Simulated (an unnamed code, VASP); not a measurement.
## LiF in VASP and in the unnamed code

File POSCAR:

```
LiF
1.0
    2.6393034817      0.0000000000      0.0000000000
    0.0000000000      2.6393034817      0.0000000000
    0.0000000000      0.0000000000      2.5162584438
Li F
1 1
Direct
    0.0000000000      0.0000000000      0.0000000000
    0.5000000000      0.5000000000      0.5000000000
```

Contents of INCAR.step1:

```
PREC     = Accurate       # precision mode
ENCUT    = 520            # plane-wave cutoff, eV
EDIFF    = 1E-5           # SCF threshold, eV
ISMEAR   = 0              # smearing method
SIGMA    = 0.01           # smearing width, eV
LREAL    = False          # projectors in reciprocal space
LASPH    = True           # aspherical terms in the spheres
NELM     = 60             # most SCF steps
ALGO     = Normal         # electronic algorithm
ISIF     = 2              # what is computed and relaxed
LWAVE    = True           # write WAVECAR
LCHARG   = False          # write CHGCAR
GGA      = PE             # functional
NBANDS   = 12             # bands
KPAR     = 2
```

Contents of INCAR.step2:

```
PREC     = Accurate       # precision mode
ENCUT    = 520            # plane-wave cutoff, eV
EDIFF    = 1E-7           # SCF threshold, eV
ISMEAR   = 0              # smearing method
SIGMA    = 0.01           # smearing width, eV
LREAL    = False          # projectors in reciprocal space
LASPH    = True           # aspherical terms in the spheres
NELM     = 60             # most SCF steps
ALGO     = Normal         # electronic algorithm
ISIF     = 2              # what is computed and relaxed
LWAVE    = False          # write WAVECAR
LCHARG   = False          # write CHGCAR
GGA      = PE             # functional
LHFCALC  = True           # exact exchange
HFSCREEN = 0.2079         # screening, 1/A
PRECFOCK = Normal       
ISTART   = 1            
NBANDS   = 12             # bands
KPAR     = 2
```

KPOINTS

```
Automatic mesh
0
Gamma
  8 8 8
```

Input for the unnamed code:

```yaml
crystal:
  lattice:
    - [2.6393034817, 0.0, 0.0]
    - [0.0, 2.6393034817, 0.0]
    - [0.0, 0.0, 2.5162584438]
  atoms:
    - { symbol: Li, position: [0.0, 0.0, 0.0] }
    - { symbol: F, position: [0.5, 0.5, 0.5] }
kpoints:
  mp_grid: { grid: [8, 8, 8] }
  band_path:
    path: [[0.0, 0.0, 0.0], [0.0, 0.5, 0.0], [0.5, 0.5, 0.0], [0.5, 0.5, 0.5]]
    npoints: 1
hamiltonian:
  xc: hse06
scf:
  occupations: { method: fixed }
  n_extra_bands: 4
output:
  forces: true
  stress: true
  eigenvalues: true
  write_density: true
  write_potential: true
  elf: true
  volumetric_format: npy
```

Change from the starting cell: biaxial_xy strain +4.9%.

Alike in both runs: task single point; functional HSE06; k mesh 8 × 8 × 8; no spin polarisation.

|  | VASP | unnamed code |
| --- | --- | --- |
| version | VASP 6.6.1 | unnamed code |
| potentials or method | VASP PAW PBE potentials, release 64 (Li_sv, F) | plane waves, PAW |
| plane-wave cutoff (eV) | 520 | 420 |
| occupations | gaussian, width 0.01 eV | fixed |
| valence electrons in the cell | 10 | 10 |

|  | VASP | unnamed code | unnamed code less VASP |
| --- | --- | --- | --- |
| gap on the k mesh at the Fermi level (eV) | 9.09 | 9.09 | +0.001 |

The unnamed code's warnings: stress exchange threshold loose, stress scf threshold loose.

Noted on VASP's run: the cutoff is under 1.25 times that of the potentials, so the pressure is a little rough.

Run times:

- unnamed code: 139 s of wall time on 4 threads (processor not recorded), started by `dft run input.yaml --threads 4 --pin off --max-ram 3686MiB --backend cpu --events-out ev --progress --plain --runs-dir out`.

Each run was timed once on a shared host, so it is rough. A run may also have computed things that aren't shown. The unnamed code was a development build. These times show the scale of the cost.
